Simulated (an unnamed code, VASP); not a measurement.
# One calculation of Ge2Sb2Te5, two programs

```
Ge Sb Te
1.0
     4.17532    0.00000    0.00000
    -2.08766    3.61593    0.00000
     0.00000    0.00000   16.90257
Ge Sb Te
2 2 5
Direct
  0.00000 0.00000 0.33904
  0.00000 0.00000 0.66096
  0.33333 0.66667 0.11737
  0.66667 0.33333 0.88263
  0.00000 0.00000 0.00000
  0.33333 0.66667 0.77960
  0.66667 0.33333 0.22040
  0.33333 0.66667 0.42210
  0.66667 0.33333 0.57790
```

Alike in both runs: functional LDA; k mesh 10 × 10 × 4; occupations gaussian, width 0.05 eV; no spin polarisation.

The unnamed code relaxed the structure, and its values are those at the end. VASP's run is a single point on that final structure, the one shown.

```csv
,VASP,unnamed code
version,VASP 6.6.1,unnamed code
potentials or method,"VASP PAW LDA potentials, release 64 (Ge_d, Sb, Te)","scalar-relativistic, plane waves, PAW"
plane-wave cutoff (eV),520,420
valence electrons in the cell,68,138
```

VASP gave:

- gap on the k mesh at the Fermi level (eV): none
- pressure (GPa): 0.2
- rms of the force components (eV/Å): 0.018

Problem. Which values does the unnamed code return?

Solution. gap on the k mesh at the Fermi level (eV): none; pressure (GPa): 0.0; rms of the force components (eV/Å): 0.001.

LDA's correlation is that of Perdew and Zunger in VASP and of Perdew and Wang (1992) in the unnamed code. A gap of «none» marks a metal or a gap that the smearing closes. VASP's potentials hold 68 valence electrons a cell and the unnamed code's 138, so a difference there can come from the potentials and not from the codes.

Neither program's run includes spin-orbit coupling.

Time and hardware:

|  | unnamed code | VASP |
| --- | --- | --- |
| wall time | 85 s | not given |
| run on | 4 threads | 1 core |
| processor | Intel Xeon 6975P-C (Granite Rapids) | Intel Xeon Platinum 8488C (Sapphire Rapids) |
| launch command | `dft run input.yaml --threads 4 --pin off --max-ram 9216MiB --backend cpu --events-out ev --progress --plain --runs-dir out` | `mpirun -np 1 vasp_std > vasp.out` |

Each time is that of a single run on a host shared with other jobs, which can slow it. The unnamed code's time covers its whole relaxation, of 8 steps. The unnamed code was a development build. These times show the scale of the cost.
